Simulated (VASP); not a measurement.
Input of a VASP 6.6.1 run:

File INCAR:

```
SYSTEM = WS2
PREC = Accurate
ENCUT = 520
EDIFF = 1E-6
ISMEAR = 0
SIGMA = 0.05
LREAL = .False.
LASPH = .True.
NELM = 100
ALGO = Normal
ISIF = 2
LWAVE = .False.
LCHARG = .False.
GGA = PS
NBANDS = 49
```

KPOINTS

```
regular mesh
0
Gamma
  10 10 2
  0 0 0
```

Contents of POSCAR:

```
WS2
1.0
   -1.5790003843     -2.7349088907      0.0000000000
    1.5790003843     -2.7349088907      0.0000000000
    0.0000000000     -3.1905447119     18.4899900000
W S
3 6
Direct
   -0.4138513500     -0.4138513500      0.7095000000
    0.3083486500      0.3083486500      0.0428333333
    0.4472486500      0.4472486500      0.3761666667
    0.7317986600      0.7317986600      0.4598000000
   -0.1293013400     -0.1293013400      0.7931333333
    0.5928986600      0.5928986600      0.1264666667
    0.8305513500      0.8305513500      0.2905000000
   -0.0305486500     -0.0305486500      0.6238333333
    0.1083513500      0.1083513500      0.9571666667
```

Potentials or basis: VASP PAW PBE potentials, release 64 (W_sv, S).

Command:

```console
$ cat potpaw_PBE.64/W_sv/POTCAR potpaw_PBE.64/S/POTCAR > POTCAR
$ mpirun -np 1 vasp_std > vasp.out
```

Q: Estimate the largest force.

A: 5.382 eV/Å.

Q: Predict the pressure.

A: 3.0 GPa.

Q: What does it give for the band gap on the k mesh?

A: Zero (bands 39 and 40 overlap by 0.08 eV).

Stress tensor (GPa, compression positive):
```
-1.99  0.00  0.00
 0.00  5.24 -8.29
 0.00 -8.29  5.62
```

Caveat: the cell differs from its parent crystal (the part above a cut slid along it); the stress differs along the axes, from -2 to 6 GPa; the PAW data sets were made with another functional, which shifts forces and pressure a little; spin-orbit coupling is left out, which moves the levels of the heavy elements; this functional lacks dispersion, which binds layers or chains, so the pressure and a relaxed spacing across them are unreliable.

Run time: the PBEsol single point behind this (9 atoms in its input) took 14 min on one MPI rank of Intel Xeon 8259CL. The host was shared with other jobs.
